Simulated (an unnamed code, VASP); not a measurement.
# Cu19Pt in VASP and in the unnamed code

```xyz
20
Lattice="5.1321 0.0000 0.0000 -2.5660 4.4445 0.0000 0.0000 0.0000 20.3807" Properties=species:S:1:pos:R:3 pbc="T T T"
Cu    0.0000    0.0000    6.0490
Cu    3.8479    2.2216    6.0515
Cu    0.0000    4.4458    6.0515
Cu    1.2842    2.2216    6.0515
Cu    1.2834    0.7410    8.1086
Cu    0.0000    2.9630    8.1126
Cu    3.8487    0.7410    8.1086
Cu    2.5660    2.9626    8.1086
Cu    2.5660    1.4815   10.1760
Cu    1.2855    3.7052   10.1733
Cu    0.0000    1.4787   10.1733
Cu   -1.2855    3.7052   10.1733
Cu    3.8365    2.2150   12.2412
Cu    2.5660    4.4445   12.2657
Cu    1.2956    2.2150   12.2412
Cu    0.0000    4.4590   12.2412
Cu    1.2843    0.7415   14.3772
Cu    2.5660    2.9616   14.3772
Cu    3.8478    0.7415   14.3772
Pt    0.0000    2.9630   14.3481
```

Alike in both runs: functional PBE; k mesh 6 × 6 × 1; occupations methfessel-paxton of order 1, width 0.1 eV; no spin polarisation.

The unnamed code relaxed the structure, and its values are those at the end. VASP's run is a single point on that final structure, the one shown.

|  | VASP | unnamed code |
| --- | --- | --- |
| version | VASP 6.6.1 | unnamed code |
| potentials or method | VASP PAW PBE potentials, release 64 (Cu, Pt) | scalar-relativistic, plane waves, PAW |
| plane-wave cutoff (eV) | 520 | 420 |
| valence electrons in the cell | 219 | 379 |

The unnamed code gave:

| Quantity | Value |
| --- | --- |
| gap on the k mesh at the Fermi level (eV) | none |
| rms of the force components (eV/Å) | 0.006 |

Question: Estimate VASP's values.

Answer: gap on the k mesh at the Fermi level (eV): none; rms of the force components (eV/Å): 0.011.

A gap of «none» marks a metal or a gap that the smearing closes. VASP's potentials hold 219 valence electrons a cell and the unnamed code's 379, so a difference there can come from the potentials and not from the codes. The unnamed code's warnings: structure snapped to symmetry, vacuum density over bound.

Neither program's run includes spin-orbit coupling.

Cost of the runs:

|  | VASP | unnamed code |
| --- | --- | --- |
| wall time | not given | 36 s |
| run on | 1 core | 4 threads |
| processor | virtual AMD Turin | AMD EPYC 9R45 (Zen 5) |
| launch command | `mpirun -np 1 vasp_std > vasp.out` | `dft run input.yaml --threads 4 --pin off --max-ram 10240MiB --backend cpu --events-out ev --progress --plain --runs-dir out` |

Each time is that of a single run on a host shared with other jobs, which can slow it. The unnamed code's time covers its whole relaxation, of 3 steps. The unnamed code was a development build. These times show the scale of the cost.
